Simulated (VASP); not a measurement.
# TiTe2 (P-3m1) in VASP: a series of runs, part 2 of 2

VASP 6.6.1.

## 3. Relaxation of shape and atoms at fixed volume, r2SCAN+rVV10 (27.16 Å³/atom)

This run uses another cell than the first one, of 27.16 Å³/atom.

POSCAR

```
TiTe2
1.0
    3.7992392628      0.0000000000      0.0000000000
   -1.8996196314      3.2902377166      0.0000000000
    0.0000000000      0.0000000000      6.5181646112
Ti Te
1 2
Direct
    0.0000000000      0.0000000000      0.0000000000
    0.3333333333      0.6666666667      0.2595884266
    0.6666666667      0.3333333333      0.7404115734
```

INCAR.step1

```
PREC = Accurate
ENCUT = 600
ISMEAR = 0
SIGMA = 0.05
LREAL = False
LASPH = True
NELM = 80
GGA = PE
ALGO = Normal
EDIFF = 1E-4
LWAVE = True
LCHARG = False
```

INCAR.step2

```
PREC = Accurate
ENCUT = 600
EDIFF = 1E-6
ISMEAR = 0
SIGMA = 0.05
LREAL = False
LASPH = True
NELM = 80
ALGO = Normal
ISIF = 4
LWAVE = False
LCHARG = False
METAGGA = R2SCAN
LMIXTAU = True
LUSE_VDW = True
IVDW_NL = 2
BPARAM = 11.95
CPARAM = 0.0093
IBRION = 2
NSW = 60
EDIFFG = -0.01
ISTART = 1
```

KPOINTS

```
Automatic mesh
0
Gamma
  8 8 4
```

Potentials or basis: VASP PAW PBE potentials, release 64 (Ti_sv, Te).

Launch:

```bash
$ cat potpaw_PBE.64/Ti_sv/POTCAR potpaw_PBE.64/Te/POTCAR > POTCAR
$ cp INCAR.step1 INCAR
$ mpirun -np 1 vasp_std > vasp.out
$ cp INCAR.step2 INCAR
$ mpirun -np 1 vasp_std > vasp.out
```

It took 15 min on 1 thread of Intel Xeon Platinum 8259CL at 2.50GHz (Skylake/Cascade Lake), shared host; peak memory 0.44 GiB.

It converged, with:

| Item | Value |
| --- | --- |
| Free energy | -65.6842 eV |
| Energy gained by relaxing | 0.1 meV/atom |
| Ionic steps | 4 |
| Pressure after relaxing | 0.2 GPa |
| Band gap on the k mesh | zero (bands 12 and 13 overlap by 0.60 eV) |

Forces on the atoms (eV/Å):
```
Ti   0.000  0.000  0.000
Te   0.000  0.000 -0.002
Te   0.000  0.000  0.002
```

Stress tensor (GPa, compression positive):
```
0.17 0.00 0.00
0.00 0.17 0.00
0.00 0.00 0.25
```

The path:
```tsv
step	energy change (eV)	largest force (eV/Å)	pressure (GPa)	volume (Å³)
1	0.0000	0.0655	-0.02	81.48
2	-0.0003	0.0302	0.09	81.48
3	-0.0004	0.0048	0.17	81.48
4	-0.0004	0.0023	0.19	81.48
```

Final structure:
```cif
data_structure
_symmetry_space_group_name_H-M 'P 1'
_symmetry_Int_Tables_number 1
_cell_length_a 3.7990
_cell_length_b 3.7990
_cell_length_c 6.5191
_cell_angle_alpha 90.000
_cell_angle_beta 90.000
_cell_angle_gamma 120.000
_cell_volume 81.48
loop_
_atom_site_label
_atom_site_type_symbol
_atom_site_fract_x
_atom_site_fract_y
_atom_site_fract_z
_atom_site_occupancy
Ti1 Ti 0.00000 0.00000 0.00000 1
Te1 Te 0.33333 0.66667 0.25864 1
Te2 Te 0.66667 0.33333 0.74136 1
```

Levels at points of the mesh, in eV from the Fermi level:
| k point | band 8 | band 9 | band 10 | band 11 | band 12 | band 13 | band 14 | band 15 | band 16 |
| --- | --- | --- | --- | --- | --- | --- | --- | --- | --- |
| (0.00, 0.00, 0.00) | -2.02 | -2.02 | 0.38 | 0.38 | 0.41 | 0.49 | 0.88 | 0.88 | 3.12 |
| (0.50, 0.00, 0.00) | -3.94 | -2.90 | -2.59 | -2.08 | -1.38 | 0.08 | 1.17 | 1.55 | 2.47 |
| (0.00, 0.00, 0.50) | -2.72 | -1.96 | -1.96 | 0.37 | 0.37 | 0.60 | 0.60 | 1.15 | 3.51 |
| (0.50, 0.00, 0.50) | -4.77 | -2.63 | -2.32 | -1.20 | -0.91 | -0.19 | 1.16 | 1.52 | 2.65 |

Caveat: the PAW data sets were made with another functional, which shifts forces and pressure a little; spin-orbit coupling is left out, which moves the levels of the heavy elements.

## 4. Relaxation of shape and atoms at fixed volume, r2SCAN+rVV10 (27.70 Å³/atom)

This run uses another cell than the first one, of 27.70 Å³/atom.

POSCAR

```
TiTe2
1.0
    3.8194733910      0.0000000000      0.0000000000
   -1.9097366955      3.3077609857      0.0000000000
    0.0000000000      0.0000000000      6.5782717107
Ti Te
1 2
Direct
    0.0000000000      0.0000000000      0.0000000000
    0.3333333333      0.6666666667      0.2579205962
    0.6666666667      0.3333333333      0.7420794038
```

INCAR.step1

```
PREC     = Accurate       # precision mode
ENCUT    = 600            # plane-wave cutoff, eV
ISMEAR   = 0              # smearing method
SIGMA    = 0.05           # smearing width, eV
LREAL    = F              # projectors in reciprocal space
LASPH    = T              # aspherical terms in the spheres
NELM     = 60             # most SCF steps
GGA      = PE             # functional
ALGO     = Normal         # electronic algorithm
EDIFF    = 1E-4           # SCF threshold, eV
LWAVE    = T              # write WAVECAR
LCHARG   = F              # write CHGCAR
```

INCAR.step2

```
PREC     = Accurate       # precision mode
ENCUT    = 600            # plane-wave cutoff, eV
EDIFF    = 1E-6           # SCF threshold, eV
ISMEAR   = 0              # smearing method
SIGMA    = 0.05           # smearing width, eV
LREAL    = F              # projectors in reciprocal space
LASPH    = T              # aspherical terms in the spheres
NELM     = 60             # most SCF steps
ALGO     = Normal         # electronic algorithm
ISIF     = 4              # what is computed and relaxed
LWAVE    = F              # write WAVECAR
LCHARG   = F              # write CHGCAR
METAGGA  = R2SCAN         # meta-GGA
LMIXTAU  = T            
LUSE_VDW = T            
IVDW_NL  = 2            
BPARAM   = 11.95        
CPARAM   = 0.0093       
IBRION   = 2              # ionic algorithm
NSW      = 60             # ionic steps
EDIFFG   = -0.01          # ionic threshold
ISTART   = 1
```

KPOINTS

```
regular mesh
0
Gamma
  8 8 4
```

Launch:

```bash
$ cat potpaw_PBE.64/Ti_sv/POTCAR potpaw_PBE.64/Te/POTCAR > POTCAR
$ cp INCAR.step1 INCAR
$ mpirun -np 1 vasp_std > vasp.out
$ cp INCAR.step2 INCAR
$ mpirun -np 1 vasp_std > vasp.out
```

Run time: 22 min. Hardware: 1 thread of Intel Xeon Platinum 8259CL at 2.50GHz (Skylake/Cascade Lake), shared host; peak memory 0.48 GiB.

It converged, with:

```yaml
Free_energy: -65.6835 eV
Energy_gained_by_relaxing: 0.8 meV/atom
Ionic_steps: 6
Pressure_after_relaxing: -0.4 GPa
Band_gap_on_the_k_mesh: zero (bands 12 and 13 overlap by 0.54 eV)
```

Step by step:
| step | energy change (eV) | largest force (eV/Å) | pressure (GPa) | volume (Å³) |
| --- | --- | --- | --- | --- |
| 1 | 0.0000 | 0.1445 | -0.96 | 83.11 |
| 2 | -0.0015 | 0.0702 | -0.73 | 83.11 |
| 3 | -0.0019 | 0.0139 | -0.55 | 83.11 |
| 4 | -0.0019 | 0.0086 | -0.52 | 83.11 |
| 5 | -0.0022 | 0.0048 | -0.47 | 83.11 |
| 6 | -0.0024 | 0.0002 | -0.39 | 83.11 |

Final structure:
```xyz
3
Lattice="3.8121 0.0000 0.0000 -1.9061 3.3014 0.0000 0.0000 0.0000 6.6037" Properties=species:S:1:pos:R:3 pbc="T T T"
Ti    3.8121    0.0000    0.0000
Te    0.0000    2.2009    1.6859
Te    1.9061    1.1005    4.9177
```

Levels at points of the mesh, in eV from the Fermi level:
```tsv
k point	band 10	band 11	band 12	band 13	band 14	band 15
(0.00, 0.00, 0.00)	0.28	0.36	0.36	0.49	0.84	0.84
(0.50, 0.00, 0.00)	-2.57	-2.09	-1.34	0.08	1.14	1.51
(0.00, 0.00, 0.50)	-1.97	0.36	0.36	0.60	0.60	1.11
(0.50, 0.00, 0.50)	-2.30	-1.26	-0.94	-0.18	1.13	1.48
```

Caveat: the PAW data sets were made with another functional, which shifts forces and pressure a little; spin-orbit coupling is left out, which moves the levels of the heavy elements.

## 5. Relaxation of shape and atoms at fixed volume, PBE+D3(BJ) (24.90 Å³/atom)

This run uses another cell than the first one, of 24.90 Å³/atom.

INCAR

```
PREC     = Accurate       # precision mode
ENCUT    = 500            # plane-wave cutoff, eV
EDIFF    = 1E-7           # SCF threshold, eV
ISMEAR   = 0              # smearing method
SIGMA    = 0.05           # smearing width, eV
LREAL    = F              # projectors in reciprocal space
LASPH    = T              # aspherical terms in the spheres
NELM     = 120            # most SCF steps
ALGO     = Normal         # electronic algorithm
ISIF     = 4              # what is computed and relaxed
LWAVE    = F              # write WAVECAR
LCHARG   = F              # write CHGCAR
GGA      = PE             # functional
IVDW     = 12             # dispersion correction
IBRION   = 2              # ionic algorithm
NSW      = 60             # ionic steps
EDIFFG   = -0.04          # ionic threshold
GGA_COMPAT= F            
NELMIN   = 4
```

KPOINTS

```
Automatic mesh
0
Gamma
  8 8 4
```

POSCAR

```
TiTe2
1.0
    3.6789502366      0.0000000000      0.0000000000
   -1.8394751183      3.1860643642      0.0000000000
    0.0000000000      0.0000000000      6.3735114281
Ti Te
1 2
Direct
    0.0000000000      0.0000000000      0.0000000000
    0.3333333333      0.6666666667      0.2645459129
    0.6666666667      0.3333333333      0.7354540871
```

Launch:

```bash
$ cat potpaw_PBE.64/Ti_sv/POTCAR potpaw_PBE.64/Te/POTCAR > POTCAR
$ mpirun -np 1 vasp_std > vasp.out
```

It took 2.4 min on 1 thread of Intel Xeon 8481C, shared host; peak memory 0.22 GiB.

The run converged. Its results:

```
Free energy                  : -17.7185 eV
Energy gained by relaxing    : 9.7 meV/atom
Ionic steps                  : 5
Pressure after relaxing      : 0.4 GPa
Largest force after relaxing : 0.005 eV/Å
Band gap on the k mesh       : zero (bands 12 and 13 overlap by 0.85 eV)
Dispersion energy per atom   : -0.529 eV
```

Forces in eV/Å, atoms in the order of the input:
```
Ti   0.000  0.000  0.000
Te   0.000  0.000  0.005
Te   0.000  0.000 -0.005
```

Step by step:
```csv
step,energy change (eV),largest force (eV/Å),pressure (GPa),volume (Å³)
1,0.0000,0.5493,2.45,74.71
2,-0.0212,0.2492,1.36,74.71
3,-0.0261,0.0186,0.57,74.71
4,-0.0282,0.0138,0.49,74.71
5,-0.0290,0.0053,0.42,74.71
```

Final structure:
```
Ti Te
1.0
     3.69331    0.00000    0.00000
    -1.84666    3.19850    0.00000
     0.00000    0.00000    6.32404
Ti Te
1 2
Cartesian
  0.0000 0.0000 0.0000
  0.0000 2.1323 1.7269
  1.8467 1.0662 4.5971
```

Levels at points of the mesh, in eV from the Fermi level:
| k point | band 9 | band 10 | band 11 | band 12 | band 13 | band 14 | band 15 | band 16 |
| --- | --- | --- | --- | --- | --- | --- | --- | --- |
| (0.00, 0.00, 0.00) | -1.62 | 0.26 | 0.46 | 0.46 | 0.84 | 1.30 | 1.30 | 3.09 |
| (0.50, 0.00, 0.00) | -2.97 | -2.53 | -1.71 | -1.21 | -0.03 | 1.30 | 1.66 | 2.44 |
| (0.00, 0.00, 0.50) | -1.51 | -1.51 | 0.44 | 0.44 | 0.83 | 0.83 | 1.14 | 3.71 |
| (0.50, 0.00, 0.50) | -2.58 | -2.12 | -0.87 | -0.43 | -0.39 | 1.30 | 1.65 | 2.57 |

Caveat: spin-orbit coupling is left out, which moves the levels of the heavy elements.

## 6. Summary

```csv
level,cell,cutoff (eV),gap on the mesh (eV),pressure (GPa),relaxed volume (Å³/atom),largest force (eV/Å)
r2SCAN+rVV10,"relaxed from a = 3.762, b = 3.762, c = 6.549 Å, angles 90.0, 90.0, 120.0°, 3 atoms, atomic positions A",600,none,0.8,-,0.01
r2SCAN+rVV10,"relaxed from a = 3.799, b = 3.799, c = 6.518 Å, angles 90.0, 90.0, 120.0°, 3 atoms, atomic positions B",600,none,0.2,27.16,-
r2SCAN+rVV10,"relaxed from a = 3.819, b = 3.819, c = 6.578 Å, angles 90.0, 90.0, 120.0°, 3 atoms, atomic positions C",600,none,-0.4,27.70,-
PBE+D3(BJ),"relaxed from a = 3.679, b = 3.679, c = 6.374 Å, angles 90.0, 90.0, 120.0°, 3 atoms, atomic positions D",500,none,0.4,24.90,0.01
```

Alike in all rows: task relaxation of shape and atoms at fixed volume; potentials or basis VASP PAW PBE potentials, release 64 (Ti_sv, Te); no spin polarisation; k mesh 8 × 8 × 4; smearing gaussian 0.05 eV.

Caveats: spin-orbit coupling is left out, which moves the levels of the heavy elements; the PAW data sets were made with another functional, which shifts forces and pressure a little (at least some runs).

Total energies depend on the potentials used, so only differences within one code and one set of settings carry meaning.
